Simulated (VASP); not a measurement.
# VH (P6_3/mmc) in VASP: single point with r2SCAN

Aim: the single point of VH with r2SCAN.

Program: VASP 6.6.1. These are calculated values, not measurements. Logs are shortened: lines on timing, memory, paths and dates and some standing lists are left out, and cuts for length are marked.

### 1 The cell of the first run

The structure is hexagonal, space group P6_3/mmc (No. 194). Conventional cell: a = 2.736 Å, b = 2.736 Å, c = 4.936 Å, α = 90.00°, β = 90.00°, γ = 120.00°. Within 2.8 Å of V (site symmetry -3m) lie 6 H at 2.00 Å and 8 V at 2.47 to 2.74 Å. H (site symmetry -6m2) has 6 V at 2.00 Å and 6 H at 2.74 Å within 2.8 Å.

### 2 Single point, r2SCAN, collinear spin, ferromagnetic start

The input, POSCAR:

```
VH
1.0
    2.7355800000      0.0000000000      0.0000000000
   -1.3677900000      2.3690800000      0.0000000000
    0.0000000000      0.0000000000      4.9359700000
V H
2 2
Direct
    0.0000000000      0.0000000000      0.0000000000
    0.0000000000      0.0000000000      0.5000000000
    0.6666666667      0.3333333333      0.7500000000
    0.3333333333      0.6666666667      0.2500000000
```

The input, INCAR.step1:

```
ALGO = Normal
EDIFF = 1E-4
ENCUT = 520
GGA = PE
ISMEAR = 0
ISPIN = 2
LASPH = T
LCHARG = F
LMAXMIX = 4
LREAL = F
LWAVE = T
MAGMOM = 1 1 0 0
NBANDS = 26
NELM = 150
PREC = Accurate
SIGMA = 0.05
```

The input, INCAR.step2:

```
ALGO = Normal
EDIFF = 1E-6
ENCUT = 520
ISIF = 2
ISMEAR = 0
ISPIN = 2
ISTART = 1
LASPH = T
LCHARG = F
LMAXMIX = 4
LMIXTAU = T
LORBIT = 11
LREAL = F
LWAVE = F
MAGMOM = 1 1 0 0
METAGGA = R2SCAN
NBANDS = 26
NELM = 150
PREC = Accurate
SIGMA = 0.05
```

The input, KPOINTS:

```
k-points
0
Gamma
  11 11 5
```

Potentials or basis: VASP PAW PBE potentials, release 64 (V_sv, H).

On the command line:

```bash
$ cat potpaw_PBE.64/V_sv/POTCAR potpaw_PBE.64/H/POTCAR > POTCAR
$ cp INCAR.step1 INCAR
$ mpirun -np 1 vasp_std > vasp.out
$ cp INCAR.step2 INCAR
$ mpirun -np 1 vasp_std > vasp.out
```

OUTCAR:

```text
EDIFF = 1E-6
   ENCUT = 520
   ISIF = 2
   ISMEAR = 0
   ISPIN = 2
   ISTART = 1
   LASPH = T
   LORBIT = 11
   LREAL = F
   METAGGA = R2SCAN
   NELM = 150
   PREC = Accurate

 ion  position               nearest neighbor table
   1  0.000  0.000  0.000-   2 2.47   2 2.47
   2  0.000  0.000  0.500-   1 2.47   1 2.47
   3  0.667  0.333  0.750-
   4  0.333  0.667  0.250-

  LATTYP: Found a hexagonal cell.
 ALAT       =     2.7355800000
 C/A-ratio  =     1.8043595874

  Lattice vectors:

 A1 = (   2.7355800000,   0.0000000000,   0.0000000000)
 A2 = (  -1.3677900000,   2.3690800000,   0.0000000000)
 A3 = (   0.0000000000,   0.0000000000,   4.9359700000)

Analysis of symmetry for initial positions (statically):
=====================================================================
 Subroutine PRICEL returns:
 Original cell was already a primitive cell.

 Routine SETGRP: Setting up the symmetry group for a
 hexagonal supercell.

 Subroutine GETGRP returns: Found 24 space group operations
 (whereof 12 operations were pure point group operations)
 out of a pool of 24 trial point group operations.

The static configuration has the point symmetry D_3d.
 The point group associated with its full space group is D_6h.

Analysis of symmetry for dynamics (positions and initial velocities):
=====================================================================
 Subroutine PRICEL returns:
 Original cell was already a primitive cell.

 Routine SETGRP: Setting up the symmetry group for a
 hexagonal supercell.

 Subroutine GETGRP returns: Found 24 space group operations
 (whereof 12 operations were pure point group operations)
 out of a pool of 24 trial point group operations.

The dynamic configuration has the point symmetry D_3d.
 The point group associated with its full space group is D_6h.

Analysis of structural, dynamic, and magnetic symmetry:
=====================================================================
 Subroutine PRICEL returns:
 Original cell was already a primitive cell.

 Routine SETGRP: Setting up the symmetry group for a
 hexagonal supercell.

 Subroutine GETGRP returns: Found 24 space group operations
 (whereof 12 operations were pure point group operations)
 out of a pool of 24 trial point group operations.

The overall configuration has the point symmetry D_3d.
 The point group associated with its full space group is D_6h.

 Subroutine INISYM returns: Found 24 space group operations
 (whereof 12 operations are pure point group operations),
 and found     1 'primitive' translations

----------------------------------------------------------------------------------------

                                     Primitive cell

  volume of cell :      31.9891

  direct lattice vectors                    reciprocal lattice vectors
     2.735580000  0.000000000  0.000000000     0.365553192  0.211052392  0.000000000
    -1.367790000  2.369080000  0.000000000     0.000000000  0.422104783  0.000000000
     0.000000000  0.000000000  4.935970000     0.000000000  0.000000000  0.202594424

  length of vectors
     2.735580000  2.735578464  4.935970000     0.422104546  0.422104783  0.202594424

  position of ions in fractional coordinates (direct lattice)
     0.000000000  0.000000000  0.000000000
     0.000000000  0.000000000  0.500000000
     0.666666667  0.333333333  0.750000000
     0.333333333  0.666666667  0.250000000

  ion indices of the primitive-cell ions
   primitive index   ion index
                 1           1
                 2           2
                 3           3
                 4           4

----------------------------------------------------------------------------------------

 KPOINTS: k-points

Automatic generation of k-mesh.
 Grid dimensions read from file:
 generate k-points for:   11   11    5

 Generating k-lattice:

  Cartesian coordinates                     Fractional coordinates (reciprocal lattice)
     0.033232108  0.019186581  0.000000000     0.090909091  0.000000000  0.000000000
     0.000000000  0.038373162  0.000000000     0.000000000  0.090909091  0.000000000
     0.000000000  0.000000000  0.040518885     0.000000000  0.000000000  0.200000000

  Length of vectors
     0.038373141  0.038373162  0.040518885

  Shift w.r.t. Gamma in fractional coordinates (k-lattice)
     0.000000000  0.000000000  0.000000000

 Subroutine IBZKPT returns following result:
 ===========================================

 Found     48 irreducible k-points:

 Following reciprocal coordinates:
            Coordinates               Weight
  0.000000  0.000000  0.000000      1.000000
  0.090909  0.000000  0.000000      6.000000
  0.181818  0.000000  0.000000      6.000000
  0.272727  0.000000  0.000000      6.000000
  0.363636  0.000000  0.000000      6.000000
  0.454545  0.000000  0.000000      6.000000
[... 16 lines left out ...]
  0.090909  0.090909  0.200000     12.000000
  0.181818  0.090909  0.200000     24.000000
 [... further k-points ...]
   k-points           NKPTS =     48   k-points in BZ     NKDIM =     48   number of bands    NBANDS=     26
   number of dos      NEDOS =    301   number of ions     NIONS =      4
   total plane-waves  NPLWV =  16000
   dimension x,y,z NGX =    20 NGY =   20 NGZ =   40
   dimension x,y,z NGXF=    40 NGYF=   40 NGZF=   80
   ions per type =               2   2
   NGX,Y,Z   is equivalent  to a cutoff of  12.15, 12.15, 13.47 a.u.
   NGXF,Y,Z  is equivalent  to a cutoff of  24.31, 24.31, 26.94 a.u.
 SYSTEM =  unknown system
   PREC   = accura    normal or accurate (medium, high low for compatibility)
   ISTART =      1    job   : 0-new  1-cont  2-samecut
   ICHARG =      0    charge: 1-file 2-atom 10-const
   ISPIN  =      2    spin polarized calculation?
   LNONCOLLINEAR =      F non collinear calculations
   LSORBIT =      F    spin-orbit coupling
   LASPH  =      T    aspherical Exc in radial PAW
   ENCUT  =  520.0 eV  38.22 Ry    6.18 a.u.   5.09  5.09  9.18*2*pi/ulx,y,z
   NELM   =    150;   NELMIN=  2; NELMDL=  0     # of ELM steps
   EDIFF  = 0.1E-05   stopping-criterion for ELM
   LREAL  =      F    real-space projection
   EDIFFG = 0.1E-04   stopping-criterion for IOM
   NSW    =      0    number of steps for IOM
   IBRION =     -1    ionic relax: 0-MD 1-quasi-New 2-CG
   NFREE  =      0    steps in history (QN), initial steepest desc. (CG)
   ISIF   =      2    stress and relaxation
   ISYM   =      2    0-nonsym 1-usesym 2-fastsym
   POTIM  = 0.5000    time-step for ionic-motion
   TEBEG  =    0.0;   TEEND  =   0.0 temperature during run
   PSTRESS=    0.0 pullay stress
   NELECT =      28.0000    total number of electrons
   NUPDOWN=      -1.0000    fix difference up-down
   EMIN   =  10.00;   EMAX   =-10.00  energy-range for DOS
   EFERMI =   0.00;   METHOD = LEGACY
   ISMEAR =     0;   SIGMA  =   0.05  broadening in eV -4-tet -1-fermi 0-gaus
   EFERMI_NEDOS =   21; number of points for ismear=-14 and -15
   IALGO  =     38    algorithm
   IMIX   =      4    mixing-type and parameters
     AMIX     =   0.40;   BMIX     =  1.00
     AMIX_MAG =   1.60;   BMIX_MAG =  1.00
  volume/ion in A,a.u.               =       8.00        53.97
  Fermi-wavevector in a.u.,A,eV,Ry     =   1.566007  2.959324 33.366616  2.452377
  Thomas-Fermi vector in A             =   2.668399
   LORBIT       =     11    0 simple, 1 ext, 2 COOP (PROOUT), +10 PAW based schemes
   METAGGA = R2SCAN    functional components
   LHFCALC =     F    Hartree Fock is set to
   AEXX    =    0.0000 exact exchange contribution
   IVDW    =     0    specifies the selected vdW correction
   LEPSILON=     F    determine dielectric tensor
   LRPA    =     F    only Hartree local field effects (RPA)
 spin polarized calculation
 Gauss-broadening in eV      SIGMA  =   0.05
  energy-cutoff  :      520.00
  volume of cell :       31.99
 maximum number of plane-waves:       872
   NGX = 11   NGY = 11   NGZ = 19

 number of electron      27.9999999 magnetization       0.0032266

 Free energy of the ion-electron system (eV)
  ---------------------------------------------------
  ext. energy  EPLUGINS =         0.00000000
  ---------------------------------------------------
  free energy    TOTEN  =       -34.81706511 eV

  energy without entropy =      -34.81220403  energy(sigma->0) =      -34.81463457

 E-fermi :   9.7864     XC(G=0): -13.6379

 val. band max:        9.7853518676   @ k =   0.0000   0.0000   0.4000
 cond. band min:       9.8048344645   @ k =   0.0909   0.0000   0.2000
 fundamental gap:      0.0194825969
 Fermi energy:         9.7863837413

 spin component 1

 k-point     1 :       0.0000    0.0000    0.0000
  band No.  band energies     occupation
      1     -57.2268      1.00000
      2     -57.0644      1.00000
      3     -30.4921      1.00000
      4     -29.6258      1.00000
      5     -29.6257      1.00000
      6     -29.5282      1.00000
[... 18 lines left out ...]
     25      28.9548      0.00000
     26      28.9549      0.00000
[... 644 lines left out ...]
      4     -29.9088      1.00000
      5     -29.8023      1.00000
      6     -29.6947      1.00000
[... 18 lines left out ...]
     25      25.5446      0.00000
     26      26.3954      0.00000

 [... further k-points ...]

 spin component 2

 k-point     1 :       0.0000    0.0000    0.0000
  band No.  band energies     occupation
      1     -57.2250      1.00000
      2     -57.0626      1.00000
      3     -30.4906      1.00000
      4     -29.6239      1.00000
      5     -29.6238      1.00000
      6     -29.5263      1.00000
[... 18 lines left out ...]
     25      28.9553      0.00000
     26      28.9553      0.00000
[... 644 lines left out ...]
      4     -29.9069      1.00000
      5     -29.8004      1.00000
      6     -29.6928      1.00000
[... 18 lines left out ...]
     25      25.5454      0.00000
     26      26.3961      0.00000

 [... further k-points ...]

------------------------ aborting loop because EDIFF is reached ----------------------------------------

  FORCE on cell =-STRESS in cart. coord.  units (eV):
  Direction    XX          YY          ZZ          XY          YZ          ZX
  --------------------------------------------------------------------------------------
  -------------------------------------------------------------------------------------
  Total       -0.9500391     -0.9500377     -0.0913390      0.0000000      0.0000000      0.0000000
  in kB      -47.5828441    -47.5827729     -4.5747284      0.0000000      0.0000000      0.0000000
  external PRESSURE =     -33.2467818 kB  Pullay stress =       0.0000000 kB

 VOLUME and BASIS-vectors are now :
 -----------------------------------------------------------------------------
  energy-cutoff  :      520.00
  volume of cell :       31.99
      direct lattice vectors                 reciprocal lattice vectors
     2.735580000  0.000000000  0.000000000     0.365553192  0.211052392  0.000000000
    -1.367790000  2.369080000  0.000000000     0.000000000  0.422104783  0.000000000
     0.000000000  0.000000000  4.935970000     0.000000000  0.000000000  0.202594424

 POSITION                                       TOTAL-FORCE (eV/Angst)
 -----------------------------------------------------------------------------------
      0.00000      0.00000      0.00000         0.000000     -0.000000      0.000000
      0.00000      0.00000      2.46799         0.000000     -0.000000      0.000000
      1.36779      0.78969      3.70198        -0.000000     -0.000000      0.000000
     -0.00000      1.57939      1.23399         0.000000      0.000000     -0.000000
 -----------------------------------------------------------------------------------
    total drift:                               -0.000000     -0.000000     -0.000000

  FREE ENERGIE OF THE ION-ELECTRON SYSTEM (eV)
  ---------------------------------------------------
  free  energy   TOTEN  =       -34.8170651071 eV

  energy  without entropy=      -34.8122040300  energy(sigma->0) =      -34.81463457

 total charge

# of ion       s       p       d       tot
------------------------------------------
    1        2.268   6.187   3.220  11.675
    2        2.268   6.187   3.220  11.675
    3        0.540   0.027   0.000   0.567
    4        0.540   0.027   0.000   0.567
--------------------------------------------------
tot          5.616  12.429   6.440  24.484

 magnetization (x)

# of ion       s       p       d       tot
------------------------------------------
    1        0.000   0.000   0.001   0.001
    2        0.000   0.000   0.001   0.001
    3       -0.000   0.000   0.000  -0.000
    4       -0.000   0.000   0.000  -0.000
--------------------------------------------------
tot          0.000   0.000   0.003   0.003
```

It took 5.8 min on 1 thread of Oxide Virtual Turin-like, shared host; peak memory 0.17 GiB.

What came out:

```yaml
Free_energy: -34.8171 eV
Pressure: -3.3 GPa
Band_gap_on_the_k_mesh: zero (filled and empty bands overlap)
Net_moment: 0.00 μB per cell
Valence_electrons_inside_the_program's_atomic_spheres: V 11.68; H 0.57
```

Stress tensor (GPa, compression positive):
```
-4.76  0.00  0.00
 0.00 -4.76  0.00
 0.00  0.00 -0.46
```

Levels at points of the mesh, in eV from the Fermi level:
Spin up:
| k point | band 11 | band 12 | band 13 | band 14 | band 15 | band 16 | band 17 | band 18 |
| --- | --- | --- | --- | --- | --- | --- | --- | --- |
| (0.00, 0.00, 0.00) | -3.72 | -3.01 | -0.49 | -0.49 | 0.27 | 0.27 | 0.65 | 0.65 |
Spin down:
```csv
k point,band 12,band 13,band 14,band 15,band 16,band 17
"(0.00, 0.00, 0.00)",-3.01,-0.48,-0.48,0.27,0.27,0.66
```

Caveat: the cell stands under tension; the moments typed at the start vanished in this run; the PAW data sets were made with another functional, which shifts forces and pressure a little.
